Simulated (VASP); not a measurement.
Crystal: ZnH2I4.

```
Zn H I
1.0
     7.13787    0.00000    0.00000
     0.00000    7.13787    0.00000
     0.00000    0.00000    4.14472
Zn H I
1 2 4
Direct
  0.00000 0.00000 0.00000
  0.00000 0.50000 0.50000
  0.50000 0.00000 0.50000
  0.23214 0.23214 0.00000
  0.76786 0.23214 0.00000
  0.76786 0.76786 0.00000
  0.23214 0.76786 0.00000
```

The cell was generated, and may not be a known phase.

| Quantity | Value |
| --- | --- |
| Program | VASP 6.6.1 |
| Task | relaxation of cell and atoms |
| Functional | PBE |
| Potentials or basis | VASP PAW PBE potentials, release 64 (Zn, H, I) |
| Cutoff | 500 eV |
| k mesh | 2 × 2 × 3 |
| Occupations | gaussian, width 0.15 eV |
| Spin | no spin polarisation |

At the start: pressure 7.0 GPa; volume 30.17 Å³/atom.

Question: Where does the relaxation end?

Answer: Over 10 steps the energy falls by 206.0 meV/atom and the volume is 32.91 Å³/atom (+9.1 %); space group P4/mmm (No. 123, to 0.1 Å) before and after.

Step by step:
```
step  energy change (eV)  largest force (eV/Å)  pressure (GPa)  volume (Å³)
   1              0.0000                3.3167            7.00       211.17
   2             -1.1803                0.4084           -1.75       253.47
   3             -1.3541                0.2218           -0.24       239.20
   4             -1.3538                0.2558           -0.16       238.62
   5             -1.3728                0.2442           -0.13       237.35
   6             -1.4163                0.2070            0.00       233.51
   7             -1.4272                0.1112            0.51       225.63
   8             -1.4360                0.1606            0.26       228.88
   9             -1.4384                0.1014           -0.30       231.59
  10             -1.4422                0.0091           -0.06       230.38
```

Final structure:
```
Zn H I
1.0
     7.32720    0.00000    0.00000
     0.00000    7.32720    0.00000
     0.00000    0.00000    4.29115
Zn H I
1 2 4
Direct
  0.00000 0.00000 0.00000
  0.00000 0.50000 0.50000
  0.50000 0.00000 0.50000
  0.25214 0.25214 0.00000
  0.74786 0.25214 0.00000
  0.74786 0.74786 0.00000
  0.25214 0.74786 0.00000
```

Caveat: the k points lie up to 0.49 Å⁻¹ apart in the final cell.

The PBE cell relaxation behind this (7 atoms in its input) needed 6.6 min of wall time on one MPI rank of Intel Xeon (Emerald Rapids). Command: `mpirun -np 1 vasp_std > vasp.out`. The host was shared with other jobs, which can slow a run.
